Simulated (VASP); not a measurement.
# YN (Fm-3m) in VASP: settings compared

The runs below take YN through single point, with revPBE+D4, BLYP+D3(BJ), r2SCAN.

All numbers are computed with VASP 6.6.1; they aren't measurements. Logs are shortened: lines on timing, memory, paths and dates and some standing lists are left out, and cuts for length are marked.

## (1) The cell of the first run

It takes space group Fm-3m (No. 225, cubic). Conventional cell: a = 4.863 Å, b = 4.863 Å, c = 4.863 Å, α = 90.00°, β = 90.00°, γ = 90.00°. Y (site symmetry m-3m) has 6 N at 2.43 Å within 3.2 Å. Within 3.2 Å of N (site symmetry m-3m) lie 6 Y at 2.43 Å.

## (2) Single point, revPBE+D4

The input, INCAR:

```
SYSTEM = YN
PREC = Accurate
ENCUT = 600
EDIFF = 1E-6
ISMEAR = -1
SIGMA = 0.05
LREAL = .FALSE.
LASPH = .TRUE.
NELM = 120
ALGO = Normal
ISIF = 2
LWAVE = .FALSE.
LCHARG = .TRUE.
GGA = RE
IVDW = 13
LELF = .TRUE.
LVHAR = .TRUE.
NBANDS = 15
GGA_COMPAT = .FALSE.
```

The input, KPOINTS:

```
regular mesh
0
G
  9 9 9
  0 0 0
```

The input, POSCAR:

```
YN
1.0
    0.0000000000      2.4314612726      2.4314612726
    2.4314612726      0.0000000000      2.4314612726
    2.4314612726      2.4314612726      0.0000000000
Y N
1 1
Direct
    0.0000000000      0.0000000000      0.0000000000
    0.5000000000      0.5000000000      0.5000000000
```

Potentials or basis: VASP PAW PBE potentials, release 64 (Y_sv, N).

Launch:

```bash
> cat potpaw_PBE.64/Y_sv/POTCAR potpaw_PBE.64/N/POTCAR > POTCAR
> mpirun -np 1 vasp_std > vasp.out
```

OUTCAR:

```text
SYSTEM = YN
   PREC = Accurate
   ENCUT = 600
   EDIFF = 1E-6
   ISMEAR = -1
   LREAL = .FALSE.
   LASPH = .TRUE.
   NELM = 120
   ISIF = 2
   GGA = RE
   IVDW = 13

 ion  position               nearest neighbor table
   1  0.000  0.000  0.000-   2 2.43   2 2.43   2 2.43   2 2.43   2 2.43   2 2.43
   2  0.500  0.500  0.500-   1 2.43   1 2.43   1 2.43   1 2.43   1 2.43   1 2.43

  LATTYP: Found a face centered cubic cell.
 ALAT       =     4.8629225452

  Lattice vectors:

 A1 = (   0.0000000000,   2.4314612726,   2.4314612726)
 A2 = (   2.4314612726,   0.0000000000,   2.4314612726)
 A3 = (   2.4314612726,   2.4314612726,   0.0000000000)

Analysis of symmetry for initial positions (statically):
=====================================================================
 Subroutine PRICEL returns:
 Original cell was already a primitive cell.

 Routine SETGRP: Setting up the symmetry group for a
 face centered cubic supercell.

 Subroutine GETGRP returns: Found 48 space group operations
 (whereof 48 operations were pure point group operations)
 out of a pool of 48 trial point group operations.

The static configuration has the point symmetry O_h .

Analysis of symmetry for dynamics (positions and initial velocities):
=====================================================================
 Subroutine PRICEL returns:
 Original cell was already a primitive cell.

 Routine SETGRP: Setting up the symmetry group for a
 face centered cubic supercell.

 Subroutine GETGRP returns: Found 48 space group operations
 (whereof 48 operations were pure point group operations)
 out of a pool of 48 trial point group operations.

The dynamic configuration has the point symmetry O_h .

 Subroutine INISYM returns: Found 48 space group operations
 (whereof 48 operations are pure point group operations),
 and found     1 'primitive' translations

----------------------------------------------------------------------------------------

                                     Primitive cell

  volume of cell :      28.7496

  direct lattice vectors                    reciprocal lattice vectors
     0.000000000  2.431461273  2.431461273    -0.205637657  0.205637657  0.205637657
     2.431461273  0.000000000  2.431461273     0.205637657 -0.205637657  0.205637657
     2.431461273  2.431461273  0.000000000     0.205637657  0.205637657 -0.205637657

  length of vectors
     3.438605508  3.438605508  3.438605508     0.356174870  0.356174870  0.356174870

  position of ions in fractional coordinates (direct lattice)
     0.000000000  0.000000000  0.000000000
     0.500000000  0.500000000  0.500000000

  ion indices of the primitive-cell ions
   primitive index   ion index
                 1           1
                 2           2

----------------------------------------------------------------------------------------

 KPOINTS: regular mesh

Automatic generation of k-mesh.
 Grid dimensions read from file:
 generate k-points for:    9    9    9

 Generating k-lattice:

  Cartesian coordinates                     Fractional coordinates (reciprocal lattice)
    -0.022848629  0.022848629  0.022848629     0.111111111  0.000000000  0.000000000
     0.022848629 -0.022848629  0.022848629     0.000000000  0.111111111  0.000000000
     0.022848629  0.022848629 -0.022848629     0.000000000  0.000000000  0.111111111

  Length of vectors
     0.039574986  0.039574986  0.039574986

  Shift w.r.t. Gamma in fractional coordinates (k-lattice)
     0.000000000  0.000000000  0.000000000

 Subroutine IBZKPT returns following result:
 ===========================================

 Found     35 irreducible k-points:

 Following reciprocal coordinates:
            Coordinates               Weight
  0.000000  0.000000  0.000000      1.000000
  0.111111  0.000000  0.000000      8.000000
  0.222222  0.000000  0.000000      8.000000
  0.333333  0.000000  0.000000      8.000000
  0.444444  0.000000  0.000000      8.000000
  0.111111  0.111111  0.000000      6.000000
[... 16 lines left out ...]
 -0.333333  0.333333  0.000000     12.000000
  0.444444  0.444444  0.000000      6.000000
 [... further k-points ...]
   k-points           NKPTS =     35   k-points in BZ     NKDIM =     35   number of bands    NBANDS=     15
   number of dos      NEDOS =    301   number of ions     NIONS =      2
   total plane-waves  NPLWV =  21952
   dimension x,y,z NGX =    28 NGY =   28 NGZ =   28
   dimension x,y,z NGXF=    56 NGYF=   56 NGZF=   56
   ions per type =               1   1
   NGX,Y,Z   is equivalent  to a cutoff of  13.54, 13.54, 13.54 a.u.
   NGXF,Y,Z  is equivalent  to a cutoff of  27.07, 27.07, 27.07 a.u.
 SYSTEM =  YN
   PREC   = accura    normal or accurate (medium, high low for compatibility)
   ISTART =      0    job   : 0-new  1-cont  2-samecut
   ICHARG =      2    charge: 1-file 2-atom 10-const
   ISPIN  =      1    spin polarized calculation?
   LNONCOLLINEAR =      F non collinear calculations
   LSORBIT =      F    spin-orbit coupling
   LASPH  =      T    aspherical Exc in radial PAW
   ENCUT  =  600.0 eV  44.10 Ry    6.64 a.u.   6.87  6.87  6.87*2*pi/ulx,y,z
   NELM   =    120;   NELMIN=  2; NELMDL= -5     # of ELM steps
   EDIFF  = 0.1E-05   stopping-criterion for ELM
   LREAL  =      F    real-space projection
   EDIFFG = 0.1E-04   stopping-criterion for IOM
   NSW    =      0    number of steps for IOM
   IBRION =     -1    ionic relax: 0-MD 1-quasi-New 2-CG
   NFREE  =      0    steps in history (QN), initial steepest desc. (CG)
   ISIF   =      2    stress and relaxation
   ISYM   =      2    0-nonsym 1-usesym 2-fastsym
   POTIM  = 0.5000    time-step for ionic-motion
   TEBEG  =    0.0;   TEEND  =   0.0 temperature during run
   PSTRESS=    0.0 pullay stress
   NELECT =      16.0000    total number of electrons
   NUPDOWN=      -1.0000    fix difference up-down
   EMIN   =  10.00;   EMAX   =-10.00  energy-range for DOS
   EFERMI =   0.00;   METHOD = LEGACY
   ISMEAR =    -1;   SIGMA  =   0.05  broadening in eV -4-tet -1-fermi 0-gaus
   EFERMI_NEDOS =   21; number of points for ismear=-14 and -15
   IALGO  =     38    algorithm
   IMIX   =      4    mixing-type and parameters
     AMIX     =   0.40;   BMIX     =  1.00
     AMIX_MAG =   1.60;   BMIX_MAG =  1.00
  volume/ion in A,a.u.               =      14.37        97.01
  Fermi-wavevector in a.u.,A,eV,Ry     =   1.346596  2.544698 24.671744  1.813322
  Thomas-Fermi vector in A             =   2.474416
   LORBIT       =      0    0 simple, 1 ext, 2 COOP (PROOUT), +10 PAW based schemes
   GGA     = RE    functional components
   LHFCALC =     F    Hartree Fock is set to
   AEXX    =    0.0000 exact exchange contribution
   IVDW    =    13    specifies the selected vdW correction
   LEPSILON=     F    determine dielectric tensor
   LRPA    =     F    only Hartree local field effects (RPA)
 non-spin polarized calculation
  energy-cutoff  :      600.00
  volume of cell :       28.75
 maximum number of plane-waves:       969
   NGX = 13   NGY = 13   NGZ = 13

 number of electron      16.0000002 magnetization

 Free energy of the ion-electron system (eV)
  ---------------------------------------------------
  ext. energy  EPLUGINS =         0.00000000
  ---------------------------------------------------
  free energy    TOTEN  =       -17.50722240 eV

  energy without entropy =      -17.50690520  energy(sigma->0) =      -17.50706380

 E-fermi :   4.4495     XC(G=0): -11.2281

 val. band max:        4.3388280206   @ k =   0.0000   0.0000   0.0000
 cond. band min:       4.5948440251   @ k =   0.4444   0.4444   0.0000
 fundamental gap:      0.2560160044
 Fermi energy:         4.4495107484

 k-point     1 :       0.0000    0.0000    0.0000
  band No.  band energies     occupation
      1     -36.4621      2.00000
      2     -16.0920      2.00000
      3     -16.0920      2.00000
      4     -16.0920      2.00000
      5      -8.6680      2.00000
      6       4.3388      1.80294
      7       4.3388      1.80294
      8       4.3388      1.80294
      9       7.5314      0.00000
     10       7.5314      0.00000
     11       7.5314      0.00000
     12       8.6747      0.00000
     13       9.5253      0.00000
     14       9.5253      0.00000
     15      15.2666      0.00000

 k-point     2 :       0.1111    0.0000    0.0000
  band No.  band energies     occupation
      1     -36.4474      2.00000
      2     -16.2521      2.00000
      3     -16.1023      2.00000
      4     -16.1023      2.00000
      5      -8.4470      2.00000
      6       3.5922      2.00000
      7       3.9224      1.99995
      8       3.9224      1.99995
      9       7.6257      0.00000
     10       7.8356      0.00000
     11       7.8356      0.00000
     12       9.3702      0.00000
     13      10.1534      0.00000
     14      10.1534      0.00000
     15      16.0682      0.00000

 k-point     3 :       0.2222    0.0000    0.0000
  band No.  band energies     occupation
      1     -36.4098      2.00000
      2     -16.6266      2.00000
      3     -16.1281      2.00000
      4     -16.1281      2.00000
      5      -7.9061      2.00000
      6       2.2294      2.00000
      7       3.1337      2.00000
      8       3.1337      2.00000
      9       7.9320      0.00000
     10       8.6332      0.00000
     11       8.6332      0.00000
     12      10.7448      0.00000
     13      11.5958      0.00000
     14      11.5958      0.00000
     15      17.8335      0.00000
[... 343 lines left out ...]
 k-point    23 :      -0.3333    0.3333    0.0000
  band No.  band energies     occupation
      1     -36.3039      2.00000
      2     -16.8615      2.00000
      3     -16.7252      2.00000
      4     -16.2876      2.00000
      5      -7.5247      2.00000
      6       1.5650      2.00000
      7       2.6288      2.00000
      8       2.7485      2.00000
      9       8.0065      0.00000
     10      10.0225      0.00000
     11      10.9121      0.00000
     12      12.0531      0.00000
     13      14.0392      0.00000
     14      16.7762      0.00000
     15      17.5797      0.00000

 k-point    24 :       0.4444    0.4444    0.0000
  band No.  band energies     occupation
      1     -36.2995      2.00000
      2     -16.9619      2.00000
      3     -16.4219      2.00000
      4     -16.4219      2.00000
      5      -8.2016      2.00000
      6       2.7049      2.00000
      7       3.9441      1.99992
      8       3.9441      1.99992
      9       4.5948      0.10365
     10      11.2139      0.00000
     11      11.6124      0.00000
     12      12.2963      0.00000
     13      12.2963      0.00000
     14      14.7398      0.00000
     15      16.4358      0.00000

 [... further k-points ...]

------------------------ aborting loop because EDIFF is reached ----------------------------------------

  DFT-D4 for vdW energy calculation

  Edisp (eV):   -1.00950

  FORCE on cell =-STRESS in cart. coord.  units (eV):
  Direction    XX          YY          ZZ          XY          YZ          ZX
  --------------------------------------------------------------------------------------
  -------------------------------------------------------------------------------------
  Total      -0.05187    -0.05187    -0.05187     0.00000     0.00000     0.00000
  in kB      -2.89039    -2.89039    -2.89039     0.00000     0.00000     0.00000
  external pressure =       -2.89 kB  Pullay stress =        0.00 kB

 VOLUME and BASIS-vectors are now :
 -----------------------------------------------------------------------------
  energy-cutoff  :      600.00
  volume of cell :       28.75
      direct lattice vectors                 reciprocal lattice vectors
     0.000000000  2.431461273  2.431461273    -0.205637657  0.205637657  0.205637657
     2.431461273  0.000000000  2.431461273     0.205637657 -0.205637657  0.205637657
     2.431461273  2.431461273  0.000000000     0.205637657  0.205637657 -0.205637657

 POSITION                                       TOTAL-FORCE (eV/Angst)
 -----------------------------------------------------------------------------------
      0.00000      0.00000      0.00000         0.000000     -0.000000      0.000000
      2.43146      2.43146      2.43146         0.000000      0.000000     -0.000000
 -----------------------------------------------------------------------------------
    total drift:                                0.000000      0.000000      0.000000

  FREE ENERGIE OF THE ION-ELECTRON SYSTEM (eV)
  ---------------------------------------------------
  free  energy   TOTEN  =       -18.5167236575 eV

  energy  without entropy=      -18.5164064519  energy(sigma->0) =      -18.51656505
```

It took 15 s on 1 thread of Intel Xeon 6975P-C (Granite Rapids), shared host; peak memory 0.18 GiB.

Results:

```
Free energy                : -18.5167 eV
Pressure                   : -0.3 GPa
Band gap on the k mesh     : 0.26 eV (least direct gap 0.65 eV)
Dispersion energy per atom : -0.505 eV
```

Levels at points of the mesh, in eV from the valence-band top:
```tsv
k point	band 5	band 6	band 7	band 8	band 9	band 10	band 11	band 12
(0.00, 0.00, 0.00)	-13.01	0.00	0.00	0.00	3.19	3.19	3.19	4.34
```

Caveat: the PAW data sets were made with another functional, which shifts forces and pressure a little; an odd mesh through Γ misses points on the zone boundary, where band edges can lie.

## (3) Single point, BLYP+D3(BJ)

This run uses another cell than the first one, of 14.43 Å³/atom.

The input, INCAR:

```
SYSTEM = YN
  PREC = Accurate
  ENCUT = 600
  EDIFF = 1E-6
  ISMEAR = -1
  SIGMA = 0.05
  LREAL = .False.
  LASPH = .True.
  NELM = 120
  ALGO = Normal
  ISIF = 2
  LWAVE = .False.
  LCHARG = .False.
  GGA = B5
  ALDAX = 1.0
  AGGAX = 1.0
  AGGAC = 1.0
  ALDAC = 0.0
  IVDW = 12
  VDW_S6 = 1.0
  VDW_S8 = 2.6996
  VDW_A1 = 0.4298
  VDW_A2 = 4.2359
  NBANDS = 15
  GGA_COMPAT = .False.
```

The input, KPOINTS:

```
regular mesh
0
Gamma
  9 9 9
  0 0 0
```

The input, POSCAR:

```
YN
1.0
    0.0000000000      2.4344396070      2.4344396070
    2.4344396070      0.0000000000      2.4344396070
    2.4344396070      2.4344396070      0.0000000000
Y N
1 1
Direct
    0.0000000000      0.0000000000      0.0000000000
    0.5000000000      0.5000000000      0.5000000000
```

Potentials or basis: VASP PAW PBE potentials, release 64 (Y_sv, N).

Launch:

```bash
> cat potpaw_PBE.64/Y_sv/POTCAR potpaw_PBE.64/N/POTCAR > POTCAR
> mpirun -np 1 vasp_std > vasp.out
```

Run time: 18 s. Hardware: 1 thread of Intel Xeon 6975P-C (Granite Rapids), shared host; peak memory 0.19 GiB.

It converged, with:

```yaml
Free_energy: -18.5859 eV
Pressure: -0.1 GPa
Band_gap_on_the_k_mesh: 0.36 eV (least direct gap 0.74 eV)
Dispersion_energy_per_atom: -0.766 eV
```

Levels at points of the mesh, in eV from the valence-band top:
```csv
k point,band 4,band 5,band 6,band 7,band 8,band 9,band 10,band 11,band 12,band 13
"(0.00, 0.00, 0.00)",-20.54,-12.85,0.00,0.00,0.00,3.16,3.16,3.16,4.58,5.13
```

Caveat: the PAW data sets were made with another functional, which shifts forces and pressure a little; an odd mesh through Γ misses points on the zone boundary, where band edges can lie.

## (4) Single point, r2SCAN

This run uses another cell than the first one, of 14.50 Å³/atom.

The input, POSCAR:

```
YN
1.0
    0.0000000000      2.4385000000      2.4385000000
    2.4385000000      0.0000000000      2.4385000000
    2.4385000000      2.4385000000      0.0000000000
Y N
1 1
Direct
    0.0000000000      0.0000000000      0.0000000000
    0.5000000000      0.5000000000      0.5000000000
```

The input, INCAR.step1:

```
PREC     = Accurate       # precision mode
ENCUT    = 660            # plane-wave cutoff, eV
ISMEAR   = 0              # smearing method
SIGMA    = 0.01           # smearing width, eV
LREAL    = False          # projectors in reciprocal space
LASPH    = True           # aspherical terms in the spheres
NELM     = 120            # most SCF steps
NBANDS   = 15             # bands
GGA      = PE             # functional
ALGO     = Normal         # electronic algorithm
EDIFF    = 1E-5           # SCF threshold, eV
LWAVE    = True           # write WAVECAR
LCHARG   = False          # write CHGCAR
GGA_COMPAT= False
```

The input, INCAR.step2:

```
PREC     = Accurate       # precision mode
ENCUT    = 660            # plane-wave cutoff, eV
EDIFF    = 1E-6           # SCF threshold, eV
ISMEAR   = 0              # smearing method
SIGMA    = 0.01           # smearing width, eV
LREAL    = False          # projectors in reciprocal space
LASPH    = True           # aspherical terms in the spheres
NELM     = 120            # most SCF steps
ALGO     = Normal         # electronic algorithm
ISIF     = 2              # what is computed and relaxed
LWAVE    = False          # write WAVECAR
LCHARG   = False          # write CHGCAR
METAGGA  = R2SCAN         # meta-GGA
LMIXTAU  = True         
NBANDS   = 15             # bands
ISTART   = 1            
GGA_COMPAT= False
```

The input, KPOINTS:

```
regular mesh
0
Gamma
  9 9 9
```

Launch:

```bash
> cat potpaw_PBE.64/Y_sv/POTCAR potpaw_PBE.64/N/POTCAR > POTCAR
> cp INCAR.step1 INCAR
> mpirun -np 1 vasp_std > vasp.out
> cp INCAR.step2 INCAR
> mpirun -np 1 vasp_std > vasp.out
```

It took 90 s on 1 thread of AMD EPYC 7R43 (Zen 3), shared host; peak memory 0.17 GiB.

The run converged. Its results:

```yaml
Free_energy: -33.4395 eV
Pressure: 1.7 GPa
Band_gap_on_the_k_mesh: 0.64 eV (least direct gap 1.05 eV)
```

Levels at points of the mesh, in eV from the valence-band top:
```csv
k point,band 4,band 5,band 6,band 7,band 8,band 9,band 10,band 11,band 12,band 13
"(0.00, 0.00, 0.00)",-21.11,-13.68,0.00,0.00,0.00,3.59,3.59,3.59,4.95,5.63
```

Caveat: the PAW data sets were made with another functional, which shifts forces and pressure a little; an odd mesh through Γ misses points on the zone boundary, where band edges can lie.

## (5) Summary

| level | cell | cutoff (eV) | smearing | gap on the mesh (eV) | pressure (GPa) |
| --- | --- | --- | --- | --- | --- |
| revPBE+D4 | a = 3.439 Å, angles 60.0°, 2 atoms | 600 | fermi-dirac 0.05 eV | 0.26 | -0.3 |
| BLYP+D3(BJ) | a = 3.443 Å, angles 60.0°, 2 atoms | 600 | fermi-dirac 0.05 eV | 0.36 | -0.1 |
| r2SCAN | a = 3.449 Å, angles 60.0°, 2 atoms | 660 | gaussian 0.01 eV | 0.64 | 1.7 |

Alike in all rows: task single point; potentials or basis VASP PAW PBE potentials, release 64 (Y_sv, N); no spin polarisation; k mesh 9 × 9 × 9.

Caveats: the PAW data sets were made with another functional, which shifts forces and pressure a little; an odd mesh through Γ misses points on the zone boundary, where band edges can lie.

Absolute energies hang on the potentials; compare differences alone.
